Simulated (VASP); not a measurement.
Wanted: the native input for a VASP 6.6.1 run.

- Task: single point
- Functional: PBE
- Potentials or basis: VASP PAW PBE potentials, release 64 (Co, C)
- Cutoff: 600 eV
- k mesh: 3 × 3 × 2
- Occupations: fermi-dirac, width 0.05 eV
- Spin: collinear spin, antiferromagnetic start
- Starting moments: [3.0, -3.0, 0.0, 0.0] μB
- Dipole correction: no
- Further INCAR settings: ALGO = Normal; EDIFF = 1e-06; NBANDS = 25

The structure of CoC lies in POSCAR:

```
CoC
1.0
    2.5690000000      0.0000000000      0.0000000000
    0.0000000000      2.5690000000      0.0000000000
    0.0000000000      0.0000000000      5.1380000000
Co C
2 2
Direct
    0.0000000000      0.0000000000      0.0000000000
    0.0000000000      0.0000000000      0.5000000000
    0.5000000000      0.5000000000      0.2500000000
    0.5000000000      0.5000000000      0.7500000000
```

The input as run:

INCAR

```
SYSTEM = CoC
ALGO     = Normal         ! electronic algorithm
EDIFF    = 1E-6           ! SCF threshold, eV
ENCUT    = 600            ! plane-wave cutoff, eV
GGA      = PE             ! functional
GGA_COMPAT= .False.      
ISIF     = 2              ! what is computed and relaxed
ISMEAR   = -1             ! smearing method
ISPIN    = 2              ! spin polarisation
LASPH    = .True.         ! aspherical terms in the spheres
LCHARG   = .True.         ! write CHGCAR
LELF     = .True.         ! ELF
LMAXMIX  = 4              ! l up to which the mixer works
LORBIT   = 11             ! projections on sites
LREAL    = .False.        ! projectors in reciprocal space
LVHAR    = .True.       
LWAVE    = .False.        ! write WAVECAR
MAGMOM   = 3 -3 0 0       ! initial moments
NBANDS   = 25             ! bands
NELM     = 200            ! most SCF steps
PREC     = Accurate       ! precision mode
SIGMA    = 0.05           ! smearing width, eV
```

KPOINTS

```
k-points
0
Gamma
  3 3 2
  0 0 0
```

Potentials or basis: VASP PAW PBE potentials, release 64 (Co, C).

Run with:

```console
$ cat potpaw_PBE.64/Co/POTCAR potpaw_PBE.64/C/POTCAR > POTCAR
$ mpirun -np 1 vasp_std > vasp.out
```

It gave:

- Pressure: -19.6 GPa
- Band gap on the k mesh: zero (filled and empty bands overlap)
- Net moment: 0.00 μB per cell
- Site moments: Co +0.75, -0.75; C +0.00 μB
- Valence electrons inside the program's atomic spheres: Co 8.28; C 2.18

Caveat: the k points lie up to 0.82 Å⁻¹ apart, too coarse for converged energies and pressures of a metal; the antiferromagnetic order is the one typed at the start, and another may lie lower.

It took 24 s on 1 thread of Intel Xeon 8481C, with other jobs on the host, peak memory 0.18 GiB.
